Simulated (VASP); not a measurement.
# NaHfO (P4/mmm) in VASP: a series of runs, part 2 of 2

VASP 6.6.1. The steps go on from the part before.

## (3) Single point, PBE

This run uses another cell than the first one, of 17.95 Å³/atom.

INCAR

```
PREC = Accurate
ENCUT = 600
EDIFF = 1E-6
ISMEAR = 0
SIGMA = 0.1
LREAL = False
LASPH = True
NELM = 120
ALGO = Normal
ISIF = 2
LWAVE = False
LCHARG = False
GGA = PE
NBANDS = 18
GGA_COMPAT = False
```

KPOINTS

```
regular mesh
0
Gamma
  6 6 4
```

POSCAR

```
NaHfO
1.0
    3.0454376363      0.0000000000      0.0000000000
    0.0000000000      3.0454376363      0.0000000000
    0.0000000000      0.0000000000      5.8063621371
Na Hf O
1 1 1
Direct
    0.5000000000      0.5000000000      0.5000000000
    0.5000000000      0.5000000000      0.0000000000
    0.0000000000      0.0000000000      0.5000000000
```

Potentials or basis: VASP PAW PBE potentials, release 64 (Na_pv, Hf_pv, O).

Command:

```console
$ cat potpaw_PBE.64/Na_pv/POTCAR potpaw_PBE.64/Hf_pv/POTCAR potpaw_PBE.64/O/POTCAR > POTCAR
$ mpirun -np 1 vasp_std > vasp.out
```

OUTCAR:

```text
PREC = Accurate
   ENCUT = 600
   EDIFF = 1E-6
   ISMEAR = 0
   LREAL = False
   LASPH = True
   NELM = 120
   ISIF = 2
   GGA = PE

 ion  position               nearest neighbor table
   1  0.500  0.500  0.500-   3 2.15   3 2.15   3 2.15   3 2.15   2 2.90   2 2.90
   2  0.500  0.500  0.000-   1 2.90   1 2.90
   3  0.000  0.000  0.500-   1 2.15   1 2.15   1 2.15   1 2.15

  LATTYP: Found a simple tetragonal cell.
 ALAT       =     3.0454376363
 C/A-ratio  =     1.9065772577

  Lattice vectors:

 A1 = (   3.0454376363,   0.0000000000,   0.0000000000)
[... 675 lines left out ...]
      5     -19.3807      2.00000
      6     -19.0266      2.00000
[... 10 lines left out ...]
     17       7.7211      0.00000
     18       9.8701      0.00000

 [... further k-points ...]
[... 5 lines left out ...]
  --------------------------------------------------------------------------------------
  -------------------------------------------------------------------------------------
  Total        0.0096853      0.0096853     -0.0007300      0.0000000     -0.0000000     -0.0000000
  in kB        0.2881523      0.2881523     -0.0217200      0.0000000     -0.0000000     -0.0000000
  external PRESSURE =       0.1848615 kB  Pullay stress =       0.0000000 kB

 VOLUME and BASIS-vectors are now :
 -----------------------------------------------------------------------------
  energy-cutoff  :      600.00
  volume of cell :       53.85
      direct lattice vectors                 reciprocal lattice vectors
     3.045437636  0.000000000  0.000000000     0.328360032  0.000000000  0.000000000
     0.000000000  3.045437636  0.000000000     0.000000000  0.328360032  0.000000000
     0.000000000  0.000000000  5.806362137     0.000000000  0.000000000  0.172224876

 POSITION                                       TOTAL-FORCE (eV/Angst)
 -----------------------------------------------------------------------------------
      1.52272      1.52272      2.90318         0.000000      0.000000      0.000000
      1.52272      1.52272      0.00000         0.000000      0.000000      0.000000
      0.00000      0.00000      2.90318         0.000000      0.000000      0.000000
 -----------------------------------------------------------------------------------
    total drift:                                0.000000     -0.000000     -0.000000

  FREE ENERGIE OF THE ION-ELECTRON SYSTEM (eV)
  ---------------------------------------------------
  free  energy   TOTEN  =       -15.1340254580 eV

  energy  without entropy=      -15.1261729636  energy(sigma->0) =      -15.13009921
```

OSZICAR:

```text
N       E                     dE             d eps       ncg     rms          rms(c)
DAV:   1     0.164943280925E+03    0.16494E+03   -0.13459E+04  1082   0.146E+03
DAV:   2    -0.819081369744E+01   -0.17313E+03   -0.16796E+03  1238   0.374E+02
DAV:   3    -0.208074937269E+02   -0.12617E+02   -0.12505E+02  1332   0.876E+01
DAV:   4    -0.210315777545E+02   -0.22408E+00   -0.22372E+00  1236   0.126E+01
DAV:   5    -0.210356304204E+02   -0.40527E-02   -0.40520E-02  1294   0.169E+00    0.211E+01
DAV:   6    -0.168822975085E+02    0.41533E+01   -0.46359E+01  1204   0.348E+01    0.306E+01
DAV:   7    -0.159438264458E+02    0.93847E+00   -0.39132E+01  1394   0.143E+01    0.103E+01
DAV:   8    -0.158321503707E+02    0.11168E+00   -0.12597E+01  1500   0.103E+01    0.144E+01
DAV:   9    -0.152269380909E+02    0.60521E+00   -0.14181E+01  1420   0.756E+00    0.236E+00
DAV:  10    -0.151643917620E+02    0.62546E-01   -0.27028E-01  1164   0.224E+00    0.164E+00
DAV:  11    -0.151413634143E+02    0.23028E-01   -0.71428E-02  1222   0.900E-01    0.508E-01
DAV:  12    -0.151341586270E+02    0.72048E-02   -0.41849E-02  1362   0.588E-01    0.173E-01
DAV:  13    -0.151341643154E+02   -0.56883E-05   -0.12624E-03  1184   0.176E-01    0.216E-01
DAV:  14    -0.151340748385E+02    0.89477E-04   -0.42870E-04  1152   0.123E-01    0.685E-02
DAV:  15    -0.151340660472E+02    0.87912E-05   -0.13212E-03  1446   0.114E-01    0.708E-02
DAV:  16    -0.151340258844E+02    0.40163E-04   -0.24078E-04  1376   0.487E-02    0.217E-02
DAV:  17    -0.151340254580E+02    0.42640E-06   -0.65748E-06  1116   0.149E-02
   1 F= -.15134025E+02 E0= -.15130099E+02  d E =-.785249E-02
```

stdout:

```text
POSCAR found type information on POSCAR NaHfO
 POSCAR found :  3 types and       3 ions
 scaLAPACK will be used
 LDA part: xc-table for (Slater+PW92), standard interpolation
 POSCAR, INCAR and KPOINTS ok, starting setup
 FFT: planning ... GRIDC
 FFT: planning ... GRID_SOFT
 FFT: planning ... GRID
 WAVECAR not read
 entering main loop
```

It took 40 s on 1 thread of Intel Xeon (Emerald Rapids), shared host; peak memory 0.19 GiB.

What came out:

- Free energy: -15.1340 eV
- Pressure: 0.0 GPa
- Band gap on the k mesh: zero (an odd number of electrons rules out a gap without spin polarisation)

Caveat: spin-orbit coupling is left out, which moves the levels of the heavy elements.

## (4) Relaxation of cell and atoms, PBE

This run uses another cell than the first one, of 17.95 Å³/atom.

INCAR

```
SYSTEM = NaHfO
  PREC = Accurate
  ENCUT = 600
  EDIFF = 1E-7
  ISMEAR = 0
  SIGMA = 0.1
  LREAL = .FALSE.
  LASPH = .TRUE.
  NELM = 80
  ALGO = Fast
  ISIF = 3
  LWAVE = .FALSE.
  LCHARG = .FALSE.
  GGA = PE
  IBRION = 2
  NSW = 100
  EDIFFG = -0.01
```

KPOINTS

```
regular mesh
0
G
  16 16 8
  0 0 0
```

POSCAR is that of step 3.

Potentials or basis: VASP PAW PBE potentials, release 64 (Na_pv, Hf_pv, O).

Command:

```console
$ cat potpaw_PBE.64/Na_pv/POTCAR potpaw_PBE.64/Hf_pv/POTCAR potpaw_PBE.64/O/POTCAR > POTCAR
$ mpirun -np 1 vasp_std > vasp.out
```

OUTCAR:

```text
SYSTEM = NaHfO
   PREC = Accurate
   ENCUT = 600
   EDIFF = 1E-7
   ISMEAR = 0
   LREAL = .FALSE.
   LASPH = .TRUE.
   NELM = 80
   ISIF = 3
   GGA = PE
   IBRION = 2
   NSW = 100
   EDIFFG = -0.01

 ion  position               nearest neighbor table
   1  0.500  0.500  0.500-   3 2.15   3 2.15   3 2.15   3 2.15   2 2.90   2 2.90
   2  0.500  0.500  0.000-   1 2.90   1 2.90
   3  0.000  0.000  0.500-   1 2.15   1 2.15   1 2.15   1 2.15

  LATTYP: Found a simple tetragonal cell.
 ALAT       =     3.0454376363
 C/A-ratio  =     1.9065772577

  Lattice vectors:

 A1 = (   3.0454376363,   0.0000000000,   0.0000000000)
 A2 = (   0.0000000000,   3.0454376363,   0.0000000000)
 A3 = (   0.0000000000,   0.0000000000,   5.8063621371)

Analysis of symmetry for initial positions (statically):
[... 265 lines left out ...]
 fundamental gap:      0.0060117865
 Fermi energy:         2.4083306197

 k-point     1 :       0.0000    0.0000    0.0000
  band No.  band energies     occupation
      1     -29.7853      2.00000
      2     -28.8430      2.00000
      3     -28.8430      2.00000
      4     -19.4631      2.00000
      5     -19.0141      2.00000
      6     -19.0141      2.00000
      7     -13.8073      2.00000
      8      -2.5137      2.00000
      9      -0.2568      2.00000
     10       1.0367      2.00000
     11       1.9612      2.00000
     12       1.9612      2.00000
     13       2.0246      2.00000
     14       5.4488      0.00000
[... 401 lines left out ...]
      2     -29.4158      2.00000
      3     -28.8781      2.00000
      4     -19.4378      2.00000
      5     -19.3157      2.00000
      6     -19.0090      2.00000
      7     -13.1644      2.00000
      8      -0.6294      2.00000
      9      -0.0674      2.00000
     10       1.3614      2.00000
     11       1.5970      2.00000
     12       2.6201      0.00275
     13       2.8376      0.00000
     14       3.5147      0.00000
     15       4.7978      0.00000

 [... further k-points ...]
[... 5 lines left out ...]
  --------------------------------------------------------------------------------------
  -------------------------------------------------------------------------------------
  Total        0.0015744      0.0015744     -0.0047454      0.0000000      0.0000000     -0.0000000
  in kB        0.0469406      0.0469406     -0.1414829      0.0000000      0.0000000     -0.0000000
  external PRESSURE =      -0.0158673 kB  Pullay stress =       0.0000000 kB
[... 18 lines left out ...]
  FREE ENERGIE OF THE ION-ELECTRON SYSTEM (eV)
  ---------------------------------------------------
  free  energy   TOTEN  =       -15.0927750507 eV

  energy  without entropy=      -15.0837798843  energy(sigma->0) =      -15.08827747

 reached required accuracy - stopping structural energy minimisation
```

Run time: 11 min. Hardware: 1 thread of Oxide Virtual Turin-like, shared host; peak memory 0.35 GiB.

What came out:

```
Free energy                           : -15.0928 eV
Relaxed volume                        : 17.91 Å³/atom
Relaxed cell                          : a = 3.042 Å, b = 3.042 Å, c = 5.807 Å, α = 90.00°, β = 90.00°, γ = 90.00°
Space group after relaxing (to 0.1 Å) : P4/mmm (No. 123)
Energy gained by relaxing             : 0.0 meV/atom
Ionic steps                           : 3
Pressure after relaxing               : 0.0 GPa
Band gap on the k mesh                : zero (an odd number of electrons rules out a gap without spin polarisation)
```

The path:
```tsv
step	energy change (eV)	largest force (eV/Å)	pressure (GPa)	volume (Å³)
1	0.0000	0.0000	-0.19	53.85
2	-0.0001	0.0000	0.09	53.69
3	-0.0001	0.0000	0.00	53.74
```

Final structure:
```xyz
3
Lattice="3.0419 0.0000 0.0000 0.0000 3.0419 0.0000 0.0000 0.0000 5.8073" Properties=species:S:1:pos:R:3 pbc="T T T"
Na    1.5210    1.5210    2.9037
Hf    1.5210    1.5210    0.0000
O     0.0000    0.0000    2.9037
```

Levels at points of the mesh, in eV from the Fermi level:
| k point | band 9 | band 10 | band 11 | band 12 | band 13 | band 14 | band 15 |
| --- | --- | --- | --- | --- | --- | --- | --- |
| (0.00, 0.00, 0.00) | -2.67 | -1.37 | -0.45 | -0.45 | -0.38 | 3.04 | 3.62 |
| (0.50, 0.00, 0.00) | -2.62 | -1.58 | -0.58 | 0.45 | 1.05 | 1.06 | 2.47 |
| (0.50, 0.50, 0.00) | -1.90 | -1.90 | -1.21 | -0.07 | -0.07 | 1.22 | 5.34 |
| (0.00, 0.00, 0.50) | -1.86 | -1.37 | -0.47 | -0.47 | 1.07 | 1.14 | 3.13 |
| (0.50, 0.00, 0.50) | -2.11 | -2.11 | -0.97 | -0.57 | 0.67 | 2.06 | 2.45 |
| (0.50, 0.50, 0.50) | -2.10 | -2.10 | -0.58 | 0.46 | 0.46 | 1.57 | 4.73 |

Caveat: spin-orbit coupling is left out, which moves the levels of the heavy elements.

## (5) Summary

| task | cell | k mesh | gap on the mesh (eV) | pressure (GPa) |
| --- | --- | --- | --- | --- |
| single point | a = 3.249, b = 3.249, c = 4.915 Å, 3 atoms | 6 × 6 × 4 | none | -2.3 |
| single point | a = 3.045, b = 3.045, c = 5.806 Å, 3 atoms | 6 × 6 × 4 | none | 0.0 |
| relaxation of cell and atoms | relaxed from a = 3.045, b = 3.045, c = 5.806 Å, 3 atoms | 16 × 16 × 8 | none | 0.0 |

Alike in all rows: level PBE; potentials or basis VASP PAW PBE potentials, release 64 (Na_pv, Hf_pv, O); no spin polarisation; cutoff (eV) 600; smearing gaussian 0.1 eV.

Caveats: spin-orbit coupling is left out, which moves the levels of the heavy elements; the stress differs along the axes, from -18 to 28 GPa (at least some runs).

Total energies depend on the potentials used, so only differences within one code and one set of settings carry meaning.

The gap in the log of VASP goes by the Fermi energy; the results here count the filled bands.